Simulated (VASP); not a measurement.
# As2Pt (Pa-3) in VASP: single point with LDA

Aim: the single point of As2Pt with LDA.

All numbers are computed with VASP 6.6.1; they aren't measurements. Logs are shortened: lines on timing, memory, paths and dates and some standing lists are left out, and cuts for length are marked.

### 1 The cell of the first run

Symmetry: Pa-3, No. 205, cubic system. Conventional cell: a = 5.966 Å, b = 5.966 Å, c = 5.966 Å, α = 90.00°, β = 90.00°, γ = 90.00°. Within 3.2 Å of As (site symmetry 3) lie 1 As at 2.42 Å and 3 Pt at 2.49 Å. Within 3.3 Å of Pt (site symmetry -3) lie 6 As at 2.49 Å.

### 2 Single point, LDA

The input, INCAR:

```
SYSTEM = As2Pt
  PREC = Accurate
  ENCUT = 500
  EDIFF = 1E-6
  ISMEAR = 1
  SIGMA = 0.05
  LREAL = .False.
  LASPH = .True.
  NELM = 120
  ALGO = Normal
  ISIF = 2
  LWAVE = .False.
  LCHARG = .False.
  GGA = CA
  NBANDS = 52
  GGA_COMPAT = .False.
```

The input, KPOINTS:

```
regular mesh
0
Gamma
  5 5 5
  0 0 0
```

The input, POSCAR:

```
As2Pt
1.0
    5.9665000000      0.0000000000      0.0000000000
    0.0000000000      5.9665000000      0.0000000000
    0.0000000000      0.0000000000      5.9665000000
As Pt
8 4
Direct
    0.3830000000      0.3830000000      0.3830000000
    0.1170000000      0.6170000000      0.8830000000
    0.8830000000      0.1170000000      0.6170000000
    0.6170000000      0.8830000000      0.1170000000
    0.6170000000      0.6170000000      0.6170000000
    0.8830000000      0.3830000000      0.1170000000
    0.1170000000      0.8830000000      0.3830000000
    0.3830000000      0.1170000000      0.8830000000
    0.0000000000      0.0000000000      0.0000000000
    0.5000000000      0.0000000000      0.5000000000
    0.5000000000      0.5000000000      0.0000000000
    0.0000000000      0.5000000000      0.5000000000
```

Potentials or basis: VASP PAW LDA potentials, release 64 (As, Pt).

Run with:

```
$ cat potpaw_LDA.64/As/POTCAR potpaw_LDA.64/Pt/POTCAR > POTCAR
$ mpirun -np 1 vasp_std > vasp.out
```

OUTCAR:

```text
SYSTEM = As2Pt
   PREC = Accurate
   ENCUT = 500
   EDIFF = 1E-6
   ISMEAR = 1
   LREAL = .False.
   LASPH = .True.
   NELM = 120
   ISIF = 2
   GGA = CA

 ion  position               nearest neighbor table
   1  0.383  0.383  0.383-   5 2.42  11 2.49  10 2.49  12 2.49
   2  0.117  0.617  0.883-   6 2.42  12 2.49  11 2.49   9 2.49
   3  0.883  0.117  0.617-   7 2.42   9 2.49  10 2.49  12 2.49
   4  0.617  0.883  0.117-   8 2.42  10 2.49   9 2.49  11 2.49
   5  0.617  0.617  0.617-   1 2.42  11 2.49  10 2.49  12 2.49
   6  0.883  0.383  0.117-   2 2.42  12 2.49  11 2.49   9 2.49
   7  0.117  0.883  0.383-   3 2.42   9 2.49  10 2.49  12 2.49
   8  0.383  0.117  0.883-   4 2.42  10 2.49   9 2.49  11 2.49
   9  0.000  0.000  0.000-   3 2.49   7 2.49   4 2.49   6 2.49   2 2.49   8 2.49
  10  0.500  0.000  0.500-   4 2.49   8 2.49   1 2.49   5 2.49   7 2.49   3 2.49
  11  0.500  0.500  0.000-   1 2.49   5 2.49   4 2.49   2 2.49   6 2.49   8 2.49
  12  0.000  0.500  0.500-   2 2.49   6 2.49   3 2.49   5 2.49   1 2.49   7 2.49

  LATTYP: Found a simple cubic cell.
 ALAT       =     5.9665000000

  Lattice vectors:

 A1 = (   5.9665000000,   0.0000000000,   0.0000000000)
 A2 = (   0.0000000000,   5.9665000000,   0.0000000000)
 A3 = (   0.0000000000,   0.0000000000,   5.9665000000)

Analysis of symmetry for initial positions (statically):
=====================================================================
 Subroutine PRICEL returns:
 Original cell was already a primitive cell.

 Routine SETGRP: Setting up the symmetry group for a
 simple cubic supercell.

 Subroutine GETGRP returns: Found 24 space group operations
 (whereof  6 operations were pure point group operations)
 out of a pool of 48 trial point group operations.

The static configuration has the point symmetry S_6 .
 The point group associated with its full space group is T_h .

Analysis of symmetry for dynamics (positions and initial velocities):
=====================================================================
 Subroutine PRICEL returns:
 Original cell was already a primitive cell.

 Routine SETGRP: Setting up the symmetry group for a
 simple cubic supercell.

 Subroutine GETGRP returns: Found 24 space group operations
 (whereof  6 operations were pure point group operations)
 out of a pool of 48 trial point group operations.

The dynamic configuration has the point symmetry S_6 .
 The point group associated with its full space group is T_h .

 Subroutine INISYM returns: Found 24 space group operations
 (whereof  6 operations are pure point group operations),
 and found     1 'primitive' translations

----------------------------------------------------------------------------------------

                                     Primitive cell

  volume of cell :     212.4022

  direct lattice vectors                    reciprocal lattice vectors
     5.966500000  0.000000000  0.000000000     0.167602447  0.000000000  0.000000000
     0.000000000  5.966500000  0.000000000     0.000000000  0.167602447  0.000000000
     0.000000000  0.000000000  5.966500000     0.000000000  0.000000000  0.167602447

  length of vectors
     5.966500000  5.966500000  5.966500000     0.167602447  0.167602447  0.167602447

  position of ions in fractional coordinates (direct lattice)
     0.383000000  0.383000000  0.383000000
     0.117000000  0.617000000  0.883000000
     0.883000000  0.117000000  0.617000000
     0.617000000  0.883000000  0.117000000
     0.617000000  0.617000000  0.617000000
     0.883000000  0.383000000  0.117000000
     0.117000000  0.883000000  0.383000000
     0.383000000  0.117000000  0.883000000
     0.000000000  0.000000000  0.000000000
     0.500000000  0.000000000  0.500000000
     0.500000000  0.500000000  0.000000000
     0.000000000  0.500000000  0.500000000

  ion indices of the primitive-cell ions
   primitive index   ion index
                 1           1
                 2           2
                 3           3
                 4           4
                 5           5
                 6           6
                 7           7
                 8           8
                 9           9
                10          10
                11          11
                12          12

----------------------------------------------------------------------------------------

 KPOINTS: regular mesh

Automatic generation of k-mesh.
 Grid dimensions read from file:
 generate k-points for:    5    5    5

 Generating k-lattice:

  Cartesian coordinates                     Fractional coordinates (reciprocal lattice)
     0.033520489  0.000000000  0.000000000     0.200000000  0.000000000  0.000000000
     0.000000000  0.033520489  0.000000000     0.000000000  0.200000000  0.000000000
     0.000000000  0.000000000  0.033520489     0.000000000  0.000000000  0.200000000

  Length of vectors
     0.033520489  0.033520489  0.033520489

  Shift w.r.t. Gamma in fractional coordinates (k-lattice)
     0.000000000  0.000000000  0.000000000

 Subroutine IBZKPT returns following result:
 ===========================================

 Found     11 irreducible k-points:

 Following reciprocal coordinates:
            Coordinates               Weight
  0.000000  0.000000  0.000000      1.000000
  0.200000  0.000000  0.000000      6.000000
  0.400000  0.000000  0.000000      6.000000
  0.200000  0.200000  0.000000     12.000000
  0.400000  0.200000  0.000000     12.000000
 -0.200000  0.400000  0.000000     12.000000
  0.400000  0.400000  0.000000     12.000000
  0.200000  0.200000  0.200000      8.000000
  0.400000  0.200000  0.200000     24.000000
  0.400000  0.400000  0.200000     24.000000
  0.400000  0.400000  0.400000      8.000000
   k-points           NKPTS =     11   k-points in BZ     NKDIM =     11   number of bands    NBANDS=     52
   number of dos      NEDOS =    301   number of ions     NIONS =     12
   total plane-waves  NPLWV = 110592
   dimension x,y,z NGX =    48 NGY =   48 NGZ =   48
   dimension x,y,z NGXF=    96 NGYF=   96 NGZF=   96
   ions per type =               8   4
   NGX,Y,Z   is equivalent  to a cutoff of  13.37, 13.37, 13.37 a.u.
   NGXF,Y,Z  is equivalent  to a cutoff of  26.75, 26.75, 26.75 a.u.
 SYSTEM =  As2Pt
   PREC   = accura    normal or accurate (medium, high low for compatibility)
   ISTART =      0    job   : 0-new  1-cont  2-samecut
   ICHARG =      2    charge: 1-file 2-atom 10-const
   ISPIN  =      1    spin polarized calculation?
   LNONCOLLINEAR =      F non collinear calculations
   LSORBIT =      F    spin-orbit coupling
   LASPH  =      T    aspherical Exc in radial PAW
   ENCUT  =  500.0 eV  36.75 Ry    6.06 a.u.  10.88 10.88 10.88*2*pi/ulx,y,z
   NELM   =    120;   NELMIN=  2; NELMDL= -5     # of ELM steps
   EDIFF  = 0.1E-05   stopping-criterion for ELM
   LREAL  =      F    real-space projection
   EDIFFG = 0.1E-04   stopping-criterion for IOM
   NSW    =      0    number of steps for IOM
   IBRION =     -1    ionic relax: 0-MD 1-quasi-New 2-CG
   NFREE  =      0    steps in history (QN), initial steepest desc. (CG)
   ISIF   =      2    stress and relaxation
   ISYM   =      2    0-nonsym 1-usesym 2-fastsym
   POTIM  = 0.5000    time-step for ionic-motion
   TEBEG  =    0.0;   TEEND  =   0.0 temperature during run
   PSTRESS=    0.0 pullay stress
   NELECT =      80.0000    total number of electrons
   NUPDOWN=      -1.0000    fix difference up-down
   EMIN   =  10.00;   EMAX   =-10.00  energy-range for DOS
   EFERMI =   0.00;   METHOD = LEGACY
   ISMEAR =     1;   SIGMA  =   0.05  broadening in eV -4-tet -1-fermi 0-gaus
   EFERMI_NEDOS =   21; number of points for ismear=-14 and -15
   IALGO  =     38    algorithm
   IMIX   =      4    mixing-type and parameters
     AMIX     =   0.40;   BMIX     =  1.00
     AMIX_MAG =   1.60;   BMIX_MAG =  1.00
  volume/ion in A,a.u.               =      17.70       119.45
  Fermi-wavevector in a.u.,A,eV,Ry     =   1.182275  2.234176 19.017873  1.397774
  Thomas-Fermi vector in A             =   2.318532
   LORBIT       =      0    0 simple, 1 ext, 2 COOP (PROOUT), +10 PAW based schemes
   GGA     = CA    functional components
   LHFCALC =     F    Hartree Fock is set to
   AEXX    =    0.0000 exact exchange contribution
   IVDW    =     0    specifies the selected vdW correction
   LEPSILON=     F    determine dielectric tensor
   LRPA    =     F    only Hartree local field effects (RPA)
 non-spin polarized calculation
 Methfessel and Paxton  Order N= 1 SIGMA  =   0.05
  energy-cutoff  :      500.00
  volume of cell :      212.40
 maximum number of plane-waves:      5449
 NGX is ok and might be reduce to    48

 number of electron      80.0000005 magnetization

 Free energy of the ion-electron system (eV)
  ---------------------------------------------------
  ext. energy  EPLUGINS =         0.00000000
  ---------------------------------------------------
  free energy    TOTEN  =       -79.91078122 eV

  energy without entropy =      -79.91105952  energy(sigma->0) =      -79.91087399

 E-fermi :   7.6121     XC(G=0): -11.5344

 val. band max:        7.5700036011   @ k =   0.4000   0.4000   0.0000
 cond. band min:       7.9943244112   @ k =   0.4000   0.4000   0.4000
 fundamental gap:      0.4243208102
 Fermi energy:         7.6120977118

 k-point     1 :       0.0000    0.0000    0.0000
  band No.  band energies     occupation
      1      -6.7707      2.00000
      2      -4.7313      2.00000
      3      -4.7313      2.00000
      4      -4.7313      2.00000
      5      -2.5215      2.00000
      6      -2.5215      2.00000
[... 44 lines left out ...]
     51      12.8829      0.00000
     52      12.8829      0.00000
[... 548 lines left out ...]
     51      11.7166      0.00000
     52      11.7166      0.00000

------------------------ aborting loop because EDIFF is reached ----------------------------------------

  FORCE on cell =-STRESS in cart. coord.  units (eV):
  Direction    XX          YY          ZZ          XY          YZ          ZX
  --------------------------------------------------------------------------------------
  -------------------------------------------------------------------------------------
  Total       -1.7068040     -1.7068040     -1.7068040     -0.0000000      0.0000000      0.0000000
  in kB      -12.8746461    -12.8746461    -12.8746461     -0.0000000      0.0000000      0.0000000
  external PRESSURE =     -12.8746461 kB  Pullay stress =       0.0000000 kB

 VOLUME and BASIS-vectors are now :
 -----------------------------------------------------------------------------
  energy-cutoff  :      500.00
  volume of cell :      212.40
      direct lattice vectors                 reciprocal lattice vectors
     5.966500000  0.000000000  0.000000000     0.167602447  0.000000000  0.000000000
     0.000000000  5.966500000  0.000000000     0.000000000  0.167602447  0.000000000
     0.000000000  0.000000000  5.966500000     0.000000000  0.000000000  0.167602447

 POSITION                                       TOTAL-FORCE (eV/Angst)
 -----------------------------------------------------------------------------------
      2.28517      2.28517      2.28517        -0.004391     -0.004391     -0.004391
      0.69808      3.68133      5.26842         0.004391      0.004391     -0.004391
      5.26842      0.69808      3.68133        -0.004391      0.004391      0.004391
      3.68133      5.26842      0.69808         0.004391     -0.004391      0.004391
      3.68133      3.68133      3.68133         0.004391      0.004391      0.004391
      5.26842      2.28517      0.69808        -0.004391     -0.004391      0.004391
      0.69808      5.26842      2.28517         0.004391     -0.004391     -0.004391
      2.28517      0.69808      5.26842        -0.004391      0.004391     -0.004391
      0.00000      0.00000      0.00000         0.000000      0.000000     -0.000000
      2.98325      0.00000      2.98325         0.000000      0.000000     -0.000000
      2.98325      2.98325      0.00000         0.000000      0.000000     -0.000000
      0.00000      2.98325      2.98325         0.000000      0.000000     -0.000000
 -----------------------------------------------------------------------------------
    total drift:                               -0.000000      0.000000     -0.000000

  FREE ENERGIE OF THE ION-ELECTRON SYSTEM (eV)
  ---------------------------------------------------
  free  energy   TOTEN  =       -79.9107812209 eV

  energy  without entropy=      -79.9110595203  energy(sigma->0) =      -79.91087399
```

Wall time 96 s (1 thread of Intel Xeon Platinum 8259CL at 2.50GHz (Skylake/Cascade Lake), shared host); peak memory 0.3 GiB.

What came out:

```yaml
Free_energy: -79.9108 eV
Pressure: -1.3 GPa
Largest_force: 0.008 eV/Å
Band_gap_on_the_k_mesh: 0.42 eV (least direct gap 1.04 eV)
```

Forces in eV/Å, atoms in the order of the input:
```
As  -0.004 -0.004 -0.004
As   0.004  0.004 -0.004
As  -0.004  0.004  0.004
As   0.004 -0.004  0.004
As   0.004  0.004  0.004
As  -0.004 -0.004  0.004
As   0.004 -0.004 -0.004
As  -0.004  0.004 -0.004
Pt   0.000  0.000  0.000
Pt   0.000  0.000  0.000
Pt   0.000  0.000  0.000
Pt   0.000  0.000  0.000
```

Levels at points of the mesh, in eV from the valence-band top:
| k point | band 37 | band 38 | band 39 | band 40 | band 41 | band 42 | band 43 | band 44 |
| --- | --- | --- | --- | --- | --- | --- | --- | --- |
| (0.00, 0.00, 0.00) | -2.48 | -0.98 | -0.98 | -0.98 | 0.66 | 0.66 | 0.66 | 1.56 |

Caveat: spin-orbit coupling is left out, which moves the levels of the heavy elements; an odd mesh through Γ misses points on the zone boundary, where band edges can lie.
